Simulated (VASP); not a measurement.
# CaCSe3 (Pm-3m) in VASP: vibrations by perturbation theory with LDA

Aim: the vibrations by perturbation theory of CaCSe3 with LDA.

Program: VASP 6.6.1. These are calculated values, not measurements. Logs are shortened: lines on timing, memory, paths and dates and some standing lists are left out, and cuts for length are marked.

## (1) The cell of the first run

The structure is cubic, space group Pm-3m (No. 221). The conventional cell has a = 4.555 Å, b = 4.555 Å, c = 4.555 Å, α = 90.00°, β = 90.00°, γ = 90.00°. Within 4.2 Å of Ca (site symmetry m-3m) lie 12 Se at 3.22 Å and 8 C at 3.95 Å. Within 3.0 Å of C (site symmetry m-3m) lie 6 Se at 2.28 Å. Within 3.0 Å of Se (site symmetry 4/mmm) lie 2 C at 2.28 Å.

## (2) Vibrations by perturbation theory, LDA

File INCAR:

```
SYSTEM = CaCSe3
PREC = Accurate
ENCUT = 520
EDIFF = 1E-8
ISMEAR = -1
SIGMA = 0.15
LREAL = .FALSE.
LASPH = .TRUE.
NELM = 100
ALGO = Normal
ISIF = 2
LWAVE = .FALSE.
LCHARG = .TRUE.
IBRION = 8
NSW = 1
```

File KPOINTS:

```
regular mesh
0
G
  8 8 8
  0 0 0
```

File POSCAR:

```
CaCSe3
1.0
    4.5554000000      0.0000000000      0.0000000000
    0.0000000000      4.5554000000      0.0000000000
    0.0000000000      0.0000000000      4.5554000000
Ca C Se
1 1 3
Direct
    0.0000000000      0.0000000000      0.0000000000
    0.5000000000      0.5000000000      0.5000000000
    0.5000000000      0.5000000000      0.0000000000
    0.5000000000      0.0000000000      0.5000000000
    0.0000000000      0.5000000000      0.5000000000
```

Potentials or basis: VASP PAW LDA potentials, release 64 (Ca_sv, C, Se).

Run with:

```bash
$ cat potpaw_LDA.64/Ca_sv/POTCAR potpaw_LDA.64/C/POTCAR potpaw_LDA.64/Se/POTCAR > POTCAR
$ mpirun -np 1 vasp_std > vasp.out
```

OUTCAR:

```text
SYSTEM = CaCSe3
   PREC = Accurate
   ENCUT = 520
   EDIFF = 1E-8
   ISMEAR = -1
   LREAL = .FALSE.
   LASPH = .TRUE.
   NELM = 100
   ISIF = 2
   IBRION = 8
   NSW = 1

 ion  position               nearest neighbor table
   1  0.000  0.000  0.000-
   2  0.500  0.500  0.500-   3 2.28   4 2.28   5 2.28   3 2.28   4 2.28   5 2.28
   3  0.500  0.500  0.000-   2 2.28   2 2.28
   4  0.500  0.000  0.500-   2 2.28   2 2.28
   5  0.000  0.500  0.500-   2 2.28   2 2.28

  LATTYP: Found a simple cubic cell.
 ALAT       =     4.5554000000

  Lattice vectors:

 A1 = (   4.5554000000,   0.0000000000,   0.0000000000)
 A2 = (   0.0000000000,   4.5554000000,   0.0000000000)
 A3 = (   0.0000000000,   0.0000000000,   4.5554000000)

Analysis of symmetry for initial positions (statically):
=====================================================================
 Subroutine PRICEL returns:
 Original cell was already a primitive cell.

 Routine SETGRP: Setting up the symmetry group for a
 simple cubic supercell.

 Subroutine GETGRP returns: Found 48 space group operations
 (whereof 48 operations were pure point group operations)
 out of a pool of 48 trial point group operations.

The static configuration has the point symmetry O_h .

Analysis of symmetry for dynamics (positions and initial velocities):
=====================================================================
 Subroutine PRICEL returns:
 Original cell was already a primitive cell.

 Routine SETGRP: Setting up the symmetry group for a
 simple cubic supercell.

 Subroutine GETGRP returns: Found 48 space group operations
 (whereof 48 operations were pure point group operations)
[... 768 lines left out ...]

  energy without entropy =       -0.08418608

------------------------ aborting loop because EDIFF is reached ----------------------------------------

 INTERNAL STRAIN TENSOR  FOR ION    3  DIRECTION 3   (eV/Angst):
 -----------------------------------------------------------------------------
    -0.00597  0.00000  0.00000
     0.00000 -0.00597 -0.00000
    -0.00000  0.00000 -0.01425

 INTERNAL STRAIN TENSOR FOR ION    5 for displacements in x,y,z  (eV/Angst):
          X           Y           Z          XY          YZ          ZX
  --------------------------------------------------------------------------------
  x     0.00000     0.00000     0.00000     0.00000     0.00000     0.00000
  y     0.00000     0.00000     0.00000     0.00000     0.00000     0.00000
  z     0.00000     0.00000     0.00000     0.00000     0.00000     0.00000

 SECOND DERIVATIVES (NOT SYMMETRIZED)
 ------------------------------------
               1X          1Y          1Z          2X          2Y          2Z          3X          3Y          3Z          4X          4Y          4Z          5X          5Y          5Z
  1X    -1.225032   -0.000000    0.000000    0.404592    0.000000    0.000000    0.424164   -0.000000    0.000000    0.424164   -0.000000   -0.000000   -0.027888   -0.000000    0.000000
  1Y    -0.000000   -1.225032    0.000000    0.000000    0.404592   -0.000000   -0.000000    0.424164   -0.000000   -0.000000   -0.027888   -0.000000   -0.000000    0.424164   -0.000000
  1Z     0.000000    0.000000   -1.225032   -0.000000   -0.000000    0.404592    0.000000    0.000000   -0.027888   -0.000000   -0.000000    0.424164   -0.000000   -0.000000    0.424164
  2X     0.405766   -0.000000    0.000000   12.875164    0.000000   -0.000000   -0.704565    0.000000   -0.000000   -0.704565    0.000000    0.000000  -11.871800   -0.000000   -0.000000
  2Y    -0.000000    0.405766   -0.000000    0.000000   12.875164   -0.000000    0.000000   -0.704565   -0.000000   -0.000000  -11.871800    0.000000   -0.000000   -0.704565   -0.000000
  2Z    -0.000000   -0.000000    0.405766    0.000000    0.000000   12.875164   -0.000000   -0.000000  -11.871800    0.000000    0.000000   -0.704565    0.000000   -0.000000   -0.704565
  3X     0.426889    0.000000    0.000000   -0.706089    0.000000    0.000000   -2.364104    0.000000    0.000000   -0.154678    0.000000    0.000000    2.797982    0.000000    0.000000
  3Y     0.000000    0.426889    0.000000    0.000000   -0.706089    0.000000    0.000000   -2.364104    0.000000    0.000000    2.797982    0.000000    0.000000   -0.154678    0.000000
  3Z     0.000000    0.000000   -0.027206   -0.000000   -0.000000  -11.864440    0.000000    0.000000    6.299304    0.000000   -0.000000    2.796171    0.000000    0.000000    2.796171
  4X     0.426889    0.000000    0.000000   -0.706089    0.000000    0.000000   -0.154678    0.000000    0.000000   -2.364104    0.000000    0.000000    2.797982    0.000000    0.000000
  4Y     0.000000   -0.027206   -0.000000    0.000000  -11.864440    0.000000    0.000000    2.796171   -0.000000    0.000000    6.299304    0.000000   -0.000000    2.796171   -0.000000
  4Z     0.000000    0.000000    0.426889    0.000000    0.000000   -0.706089    0.000000    0.000000    2.797982    0.000000    0.000000   -2.364104    0.000000    0.000000   -0.154678
  5X    -0.027206    0.000000    0.000000  -11.864440    0.000000   -0.000000    2.796171   -0.000000   -0.000000    2.796171   -0.000000   -0.000000    6.299304    0.000000    0.000000
  5Y     0.000000    0.426889    0.000000    0.000000   -0.706089    0.000000    0.000000   -0.154678    0.000000    0.000000    2.797982    0.000000    0.000000   -2.364104    0.000000
  5Z     0.000000    0.000000    0.426889    0.000000    0.000000   -0.706089    0.000000    0.000000    2.797982    0.000000    0.000000   -0.154678    0.000000    0.000000   -2.364104

 Eigenvectors and eigenvalues of the dynamical matrix
 ----------------------------------------------------

   1 f  =    4.453761 THz    27.983806 2PiTHz  148.561476 cm-1    18.419267 meV
             X         Y         Z           dx          dy          dz
      0.000000  0.000000  0.000000     0.052363   -0.012082    0.000023
      2.277700  2.277700  2.277700     0.225726   -0.052084    0.000098
      2.277700  2.277700  0.000000    -0.427076    0.098544    0.000317
      2.277700  0.000000  2.277700    -0.427076   -0.168135   -0.000186
      0.000000  2.277700  2.277700     0.728676    0.098544   -0.000186
[... 105 lines left out ...]
  15 f/i=   17.168653 THz   107.873829 2PiTHz  572.684624 cm-1    71.003812 meV
             X         Y         Z           dx          dy          dz
      0.000000  0.000000  0.000000    -0.000000    0.000000   -0.013912
      2.277700  2.277700  2.277700    -0.000000    0.000000   -0.944862
      2.277700  2.277700  0.000000     0.000000   -0.000000    0.324987
      2.277700  0.000000  2.277700     0.000000   -0.000000    0.026695
      0.000000  2.277700  2.277700    -0.000000    0.000000    0.026695

--------------------------------------------------------------------------------------------------------

 ELASTIC MODULI CONTR FROM IONIC RELAXATION (kBar)
 Direction    XX          YY          ZZ          XY          YZ          ZX
 --------------------------------------------------------------------------------
 XX           0.0000      0.0000      0.0000      0.0000      0.0000      0.0000
 YY           0.0000      0.0000      0.0000      0.0000      0.0000      0.0000
 ZZ           0.0000      0.0000      0.0000      0.0000      0.0000      0.0000
 XY           0.0000      0.0000      0.0000      0.0000      0.0000      0.0000
 YZ           0.0000      0.0000      0.0000      0.0000      0.0000      0.0000
 ZX           0.0000      0.0000      0.0000      0.0000      0.0000      0.0000
 --------------------------------------------------------------------------------
```

OSZICAR:

```text
N       E                     dE             d eps       ncg     rms          rms(c)
DAV:   1     0.218842072723E+03    0.21884E+03   -0.14849E+04  1400   0.147E+03
DAV:   2    -0.829607602471E+01   -0.22714E+03   -0.22028E+03  1740   0.314E+02
DAV:   3    -0.238036145142E+02   -0.15508E+02   -0.14678E+02  1876   0.732E+01
DAV:   4    -0.245322712218E+02   -0.72866E+00   -0.72243E+00  2360   0.140E+01
[... 96 lines left out ...]
RMM:  10    -0.841859437780E-01   -0.53783E-07    0.11688E-06  7071   0.172E-04    0.149E-05
RMM:  11    -0.841859555648E-01   -0.11787E-07    0.66342E-07  7112   0.926E-05    0.375E-06
RMM:  12    -0.841859668647E-01   -0.11300E-07    0.24312E-07  7095   0.573E-05    0.248E-06
RMM:  13    -0.841859696958E-01   -0.28311E-08    0.10140E-07  6306   0.405E-05    0.103E-06
RMM:  14    -0.841859693663E-01    0.32952E-09    0.50876E-08  5585   0.337E-05    0.104E-06
 Linear response finished
```

Run time: 8.2 min. Hardware: 1 thread of Intel Xeon 6975P-C (Granite Rapids), shared host; peak memory 0.62 GiB.

Results:

- Highest phonon frequency at Γ, LO-TO splitting left out: 149 cm⁻¹
- Most unstable mode: 573i cm⁻¹

Phonon frequencies in cm⁻¹ (negative: imaginary):
```csv
q point,frequencies
"(0.000, 0.000, 0.000)",-573 -573 -573 0 0 0 87 87 87 98 98 98 149 149 149
```

Caveat: the cell stands under pressure or tension, which shifts response properties; some modes are imaginary.
